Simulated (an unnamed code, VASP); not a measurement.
# InBAs2: VASP beside the unnamed code

POSCAR

```
InBAs2
1.0
    3.7199116926      0.0000000000      0.0000000000
    0.0000000000      3.7199116926      0.0000000000
    0.0000000000      0.0000000000      5.7015535127
B As In
1 2 1
Direct
    0.0000000000      0.0000000000      0.0000000000
    0.0000000000      0.5000000000      0.1943776312
    0.5000000000      0.0000000000      0.8056223688
    0.5000000000      0.5000000000      0.5000000000
```

INCAR.step1

```
PREC = Accurate ; ENCUT = 620
ISMEAR = -1 ; SIGMA = 0.02
LREAL = False ; LASPH = True
NELM = 120 ; NBANDS = 31
GGA = PE ; ALGO = Normal
EDIFF = 1E-5 ; LWAVE = True
LCHARG = False ; GGA_COMPAT = False
```

INCAR.step2

```
PREC = Accurate ; ENCUT = 620
EDIFF = 1E-6 ; ISMEAR = -1
SIGMA = 0.02 ; LREAL = False
LASPH = True ; NELM = 120
ALGO = Normal ; ISIF = 2
LWAVE = False ; LCHARG = True
METAGGA = R2SCAN ; LMIXTAU = True
LELF = True ; LVHAR = True
NBANDS = 31 ; ISTART = 1
GGA_COMPAT = False
```

File KPOINTS:

```
regular mesh
0
Gamma
  6 6 4
```

Input for the unnamed code:

```yaml
crystal:
  lattice:
    - [3.7199116926, 0.0, 0.0]
    - [0.0, 3.7199116926, 0.0]
    - [0.0, 0.0, 5.7015535127]
  atoms:
    - { symbol: B, position: [0.0, 0.0, 0.0] }
    - { symbol: As, position: [0.0, 0.5, 0.1943776312] }
    - { symbol: In, position: [0.5, 0.5, 0.5] }
    - { symbol: As, position: [0.5, 0.0, 0.8056223688] }
kpoints:
  mp_grid: { grid: [6, 6, 4] }
hamiltonian:
  xc: r2scan
scf:
  occupations: { method: fermi_dirac, width: 0.02 }
  n_extra_bands: 5
output:
  forces: true
  stress: true
  eigenvalues: true
```

Alike in both runs: task single point; functional r2SCAN; k mesh 6 × 6 × 4; occupations fermi-dirac, width 0.02 eV; no spin polarisation.

```csv
,VASP,unnamed code
version,VASP 6.6.1,unnamed code
potentials or method,"VASP PAW PBE potentials, release 64 (B, As_d, In_d)","plane waves, PAW"
plane-wave cutoff (eV),620,500
valence electrons in the cell,46,46
```

The unnamed code gave:

- pressure (GPa): 2.7
- rms of the force components (eV/Å): 0.026

Question: Which values does VASP return?

Answer: Pressure (GPa): 2.7; rms of the force components (eV/Å): 0.025.

VASP's potentials were made for PBE, not for r2SCAN.

Time and hardware:

|  | VASP | unnamed code |
| --- | --- | --- |
| wall time | not given | 2.8 s |
| run on | 1 core | 2 threads |
| processor | Intel Xeon Platinum 8259CL (Skylake/Cascade Lake) | AMD EPYC 9R45 (Zen 5) |
| launch command | `mpirun -np 1 vasp_std > vasp.out` | `dft run input.yaml --threads 2 --pin off --max-ram 2764MiB --backend cpu --events-out ev --progress --plain --runs-dir out` |

Each time is that of a single run on a host shared with other jobs, which can slow it. A run may also have computed things that aren't shown. The unnamed code was a development build. These times show the scale of the cost.
